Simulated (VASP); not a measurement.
# Mg6ZrN (P3m1) in VASP: single point with PBE

Aim: the single point of Mg6ZrN with PBE.

Everything below comes from runs of VASP 6.6.1. Logs are shortened: lines on timing, memory, paths and dates and some standing lists are left out, and cuts for length are marked.

**1. The cell of the first run**

Symmetry: P3m1, No. 156, trigonal system. The conventional cell has a = 3.181 Å, b = 3.181 Å, c = 18.671 Å, α = 90.00°, β = 90.00°, γ = 120.00°. Mg (site symmetry 3m) has 3 N at 2.18 Å within 2.9 Å. Within 4.4 Å of Mg (site symmetry 3m) lie 12 Mg at 3.18 to 3.32 Å and 3 N at 4.34 Å. Mg (site symmetry 3m) has 9 Mg at 3.18 to 3.25 Å and 3 Zr at 3.23 Å and 1 N at 3.97 Å within 4.2 Å. Within 4.2 Å of Mg (site symmetry 3m) lie 12 Mg at 3.18 to 3.29 Å. Mg (site symmetry 3m) has 12 Mg at 3.18 to 3.25 Å within 4.2 Å. Within 4.2 Å of Mg (site symmetry 3m) lie 12 Mg at 3.18 to 3.25 Å. Zr (site symmetry 3m) has 3 N at 2.26 Å and 6 Mg at 3.09 to 3.23 Å and 6 Zr at 3.18 Å within 3.3 Å. N (site symmetry 3m) has 3 Mg at 2.18 Å and 3 Zr at 2.26 Å within 2.9 Å.

**2. Single point, PBE**

The input, INCAR:

```
PREC     = Accurate       # precision mode
ENCUT    = 600            # plane-wave cutoff, eV
EDIFF    = 1E-6           # SCF threshold, eV
ISMEAR   = 0              # smearing method
SIGMA    = 0.2            # smearing width, eV
LREAL    = False          # projectors in reciprocal space
LASPH    = True           # aspherical terms in the spheres
NELM     = 120            # most SCF steps
ALGO     = Normal         # electronic algorithm
ISIF     = 2              # what is computed and relaxed
LWAVE    = False          # write WAVECAR
LCHARG   = False          # write CHGCAR
GGA      = PE             # functional
NBANDS   = 24             # bands
GGA_COMPAT= False
```

The input, KPOINTS:

```
regular mesh
0
Gamma
  6 6 1
```

The input, POSCAR:

```
Mg6ZrN
1.0
    3.1808379616      0.0000000000      0.0000000000
   -1.5904189808      2.7546864801      0.0000000000
    0.0000000000      0.0000000000     18.6707542271
Mg Zr N
6 1 1
Direct
    0.3333333333      0.6666666667      0.1345355003
    0.0000000000      0.0000000000      0.2824680233
    0.6666666667      0.3333333333      0.8590971201
    0.3333333333      0.6666666667      0.4289263350
    0.0000000000      0.0000000000      0.5716083274
    0.3333333333      0.6666666667      0.7153266063
    0.0000000000      0.0000000000      0.0014108797
    0.6666666667      0.3333333333      0.0716272080
```

Potentials or basis: VASP PAW PBE potentials, release 64 (Mg, Zr_sv, N).

The run is started by

```console
cat potpaw_PBE.64/Mg/POTCAR potpaw_PBE.64/Zr_sv/POTCAR potpaw_PBE.64/N/POTCAR > POTCAR
mpirun -np 1 vasp_std > vasp.out
```

OUTCAR:

```text
PREC = Accurate
   ENCUT = 600
   EDIFF = 1E-6
   ISMEAR = 0
   LREAL = False
   LASPH = True
   NELM = 120
   ISIF = 2
   GGA = PE

 ion  position               nearest neighbor table
   1  0.333  0.667  0.135-   8 2.18   8 2.18   8 2.18   7 3.09   7 3.09   7 3.09   2 3.32   2 3.32
                             2 3.32
   2  0.000  0.000  0.282-   4 3.29   4 3.29   4 3.29   1 3.32   1 3.32   1 3.32
   3  0.667  0.333  0.859-   7 3.23   7 3.23   7 3.23   6 3.25   6 3.25   6 3.25
   4  0.333  0.667  0.429-   5 3.24   5 3.24   5 3.24   2 3.29   2 3.29   2 3.29
   5  0.000  0.000  0.572-   4 3.24   4 3.24   4 3.24   6 3.25   6 3.25   6 3.25
   6  0.333  0.667  0.715-   5 3.25   5 3.25   5 3.25   3 3.25   3 3.25   3 3.25
   7  0.000  0.000  0.001-   8 2.26   8 2.26   8 2.26   1 3.09   1 3.09   1 3.09   3 3.23   3 3.23
                             3 3.23
   8  0.667  0.333  0.072-   1 2.18   1 2.18   1 2.18   7 2.26   7 2.26   7 2.26

  LATTYP: Found a hexagonal cell.
 ALAT       =     3.1808379616
 C/A-ratio  =     5.8697596207

  Lattice vectors:

 A1 = (   3.1808379616,   0.0000000000,   0.0000000000)
 A2 = (  -1.5904189808,   2.7546864801,   0.0000000000)
 A3 = (   0.0000000000,   0.0000000000,  18.6707542271)

Analysis of symmetry for initial positions (statically):
=====================================================================
 Subroutine PRICEL returns:
 Original cell was already a primitive cell.

 Routine SETGRP: Setting up the symmetry group for a
 hexagonal supercell.

 Subroutine GETGRP returns: Found  6 space group operations
 (whereof  6 operations were pure point group operations)
 out of a pool of 24 trial point group operations.

The static configuration has the point symmetry C_3v.

Analysis of symmetry for dynamics (positions and initial velocities):
=====================================================================
 Subroutine PRICEL returns:
 Original cell was already a primitive cell.

 Routine SETGRP: Setting up the symmetry group for a
 hexagonal supercell.

 Subroutine GETGRP returns: Found  6 space group operations
 (whereof  6 operations were pure point group operations)
 out of a pool of 24 trial point group operations.

The dynamic configuration has the point symmetry C_3v.

 Subroutine INISYM returns: Found  6 space group operations
[... 92 lines left out ...]
   LREAL  =      F    real-space projection
   EDIFFG = 0.1E-04   stopping-criterion for IOM
   NSW    =      0    number of steps for IOM
   IBRION =     -1    ionic relax: 0-MD 1-quasi-New 2-CG
   NFREE  =      0    steps in history (QN), initial steepest desc. (CG)
   ISIF   =      2    stress and relaxation
   ISYM   =      2    0-nonsym 1-usesym 2-fastsym
   POTIM  = 0.5000    time-step for ionic-motion
   TEBEG  =    0.0;   TEEND  =   0.0 temperature during run
   PSTRESS=    0.0 pullay stress
   NELECT =      29.0000    total number of electrons
   NUPDOWN=      -1.0000    fix difference up-down
   EMIN   =  10.00;   EMAX   =-10.00  energy-range for DOS
   EFERMI =   0.00;   METHOD = LEGACY
   ISMEAR =     0;   SIGMA  =   0.20  broadening in eV -4-tet -1-fermi 0-gaus
   EFERMI_NEDOS =   21; number of points for ismear=-14 and -15
   IALGO  =     38    algorithm
   IMIX   =      4    mixing-type and parameters
     AMIX     =   0.40;   BMIX     =  1.00
     AMIX_MAG =   1.60;   BMIX_MAG =  1.00
  volume/ion in A,a.u.               =      20.45       138.00
  Fermi-wavevector in a.u.,A,eV,Ry     =   0.919635  1.737859 11.506843  0.845729
  Thomas-Fermi vector in A             =   2.044851
   LORBIT       =      0    0 simple, 1 ext, 2 COOP (PROOUT), +10 PAW based schemes
   GGA     = PE    functional components
   LHFCALC =     F    Hartree Fock is set to
   AEXX    =    0.0000 exact exchange contribution
   IVDW    =     0    specifies the selected vdW correction
   LEPSILON=     F    determine dielectric tensor
   LRPA    =     F    only Hartree local field effects (RPA)
 non-spin polarized calculation
 Gauss-broadening in eV      SIGMA  =   0.20
  energy-cutoff  :      600.00
  volume of cell :      163.60
 maximum number of plane-waves:      5489
 NGX is ok and might be reduce to    28

 number of electron      28.9999999 magnetization

 Free energy of the ion-electron system (eV)
  ---------------------------------------------------
  ext. energy  EPLUGINS =         0.00000000
  ---------------------------------------------------
  free energy    TOTEN  =       -28.00354503 eV

  energy without entropy =      -27.90088561  energy(sigma->0) =      -27.95221532

 E-fermi :   3.7630     XC(G=0):  -9.0486

 val. band max:        3.7445492216   @ k =   0.1667   0.1667   0.0000
 cond. band min:       3.7702167458   @ k =   0.5000  -0.0000   0.0000
 fundamental gap:      0.0256675242
 Fermi energy:         3.7630050951

 k-point     1 :       0.0000    0.0000    0.0000
  band No.  band energies     occupation
      1     -45.0470      2.00000
      2     -23.3086      2.00000
      3     -22.6578      2.00000
      4     -22.6578      2.00000
      5     -10.9820      2.00000
      6      -2.9103      2.00000
[... 178 lines left out ...]
     23       6.2594      0.00000
     24       6.3639      0.00000

------------------------ aborting loop because EDIFF is reached ----------------------------------------

  FORCE on cell =-STRESS in cart. coord.  units (eV):
  Direction    XX          YY          ZZ          XY          YZ          ZX
  --------------------------------------------------------------------------------------
  -------------------------------------------------------------------------------------
  Total       -0.0644180     -0.0644180     -0.2512897      0.0000000      0.0000000     -0.0000000
  in kB       -0.6308734     -0.6308734     -2.4609889      0.0000000      0.0000000     -0.0000000
  external PRESSURE =      -1.2409119 kB  Pullay stress =       0.0000000 kB

 VOLUME and BASIS-vectors are now :
 -----------------------------------------------------------------------------
  energy-cutoff  :      600.00
  volume of cell :      163.60
      direct lattice vectors                 reciprocal lattice vectors
     3.180837962  0.000000000  0.000000000     0.314382566  0.181508859  0.000000000
    -1.590418981  2.754686480  0.000000000     0.000000000  0.363017718  0.000000000
     0.000000000  0.000000000 18.670754227     0.000000000  0.000000000  0.053559700

 POSITION                                       TOTAL-FORCE (eV/Angst)
 -----------------------------------------------------------------------------------
     -0.00000      1.83646      2.51188         0.000000     -0.000000      0.035992
      0.00000      0.00000      5.27389        -0.000000     -0.000000     -0.000194
      1.59042      0.91823     16.03999        -0.000000     -0.000000     -0.005869
     -0.00000      1.83646      8.00838         0.000000     -0.000000      0.004082
      0.00000      0.00000     10.67236        -0.000000     -0.000000      0.009013
     -0.00000      1.83646     13.35569        -0.000000     -0.000000     -0.009705
      0.00000      0.00000      0.02634         0.000000     -0.000000      0.004924
      1.59042      0.91823      1.33733        -0.000000      0.000000     -0.038242
 -----------------------------------------------------------------------------------
    total drift:                               -0.000000      0.000000      0.000077

  FREE ENERGIE OF THE ION-ELECTRON SYSTEM (eV)
  ---------------------------------------------------
  free  energy   TOTEN  =       -28.0035450322 eV

  energy  without entropy=      -27.9008856097  energy(sigma->0) =      -27.95221532
```

Wall time 72 s (1 thread of Intel Xeon (Emerald Rapids), shared host); peak memory 0.34 GiB.

What came out:

| Property | Result |
| --- | --- |
| Free energy | -28.0035 eV |
| Pressure | -0.1 GPa |
| Largest force | 0.038 eV/Å |
| Band gap on the k mesh | zero (an odd number of electrons rules out a gap without spin polarisation) |

Forces in eV/Å, atoms in the order of the input:
```
Mg   0.000  0.000  0.036
Mg   0.000  0.000  0.000
Mg   0.000  0.000 -0.006
Mg   0.000  0.000  0.004
Mg   0.000  0.000  0.009
Mg   0.000  0.000 -0.010
Zr   0.000  0.000  0.005
N    0.000  0.000 -0.038
```

Stress tensor (GPa, compression positive):
```
-0.06  0.00  0.00
 0.00 -0.06  0.00
 0.00  0.00 -0.25
```

Caveat: the k points lie up to 0.38 Å⁻¹ apart, too coarse for converged energies and pressures of a metal.

The gap in the log of VASP goes by the Fermi energy; the results here count the filled bands.